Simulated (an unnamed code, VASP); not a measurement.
**Two plane-wave programs on ScGaS**

```
CELL_PARAMETERS angstrom
3.64291 0.00000 0.00000
0.00000 3.64291 0.00000
0.00000 0.00000 8.47335
ATOMIC_POSITIONS crystal
Sc 0.50000 0.00000 0.69079
Sc 0.00000 0.50000 0.30921
Ga 0.00000 0.00000 0.00000
Ga 0.50000 0.50000 0.00000
S 0.50000 0.00000 0.37379
S 0.00000 0.50000 0.62621
```

Change from the starting cell: species swapped into the PrTiGe type (P4/nmm, No. 129).

Alike in both runs: functional PBE; k mesh 10 × 10 × 6; occupations gaussian, width 0.1 eV; no spin polarisation.

The unnamed code relaxed the structure, and its values are those at the end. VASP's run is a single point on that final structure, the one shown.

|  | VASP | unnamed code |
| --- | --- | --- |
| version | VASP 6.6.1 | unnamed code |
| potentials or method | VASP PAW PBE potentials, release 64 (Sc_sv, Ga_d, S) | scalar-relativistic, plane waves, PAW |
| plane-wave cutoff (eV) | 520 | 420 |
| valence electrons in the cell | 60 | 60 |

The unnamed code gave:

* gap on the k mesh at the Fermi level (eV): none
* pressure (GPa): 0.0
* rms of the force components (eV/Å): 0.000

Q: Which values does VASP return?

A: gap on the k mesh at the Fermi level (eV): none; pressure (GPa): 0.2; rms of the force components (eV/Å): 0.004.

A gap of «none» marks a metal or a gap that the smearing closes.

Cost of the runs:

- unnamed code: 7.6 min of wall time on 1 thread of an Intel Xeon at 2.5 GHz (Skylake/Cascade Lake), started by `dft run input.yaml --threads 1 --pin off --max-ram 2560MiB --backend cpu --events-out ev --progress --plain --runs-dir out`.

Each run was timed once on a shared host, so it is rough. The unnamed code's time covers its whole relaxation, of 10 steps. The unnamed code was a development build.
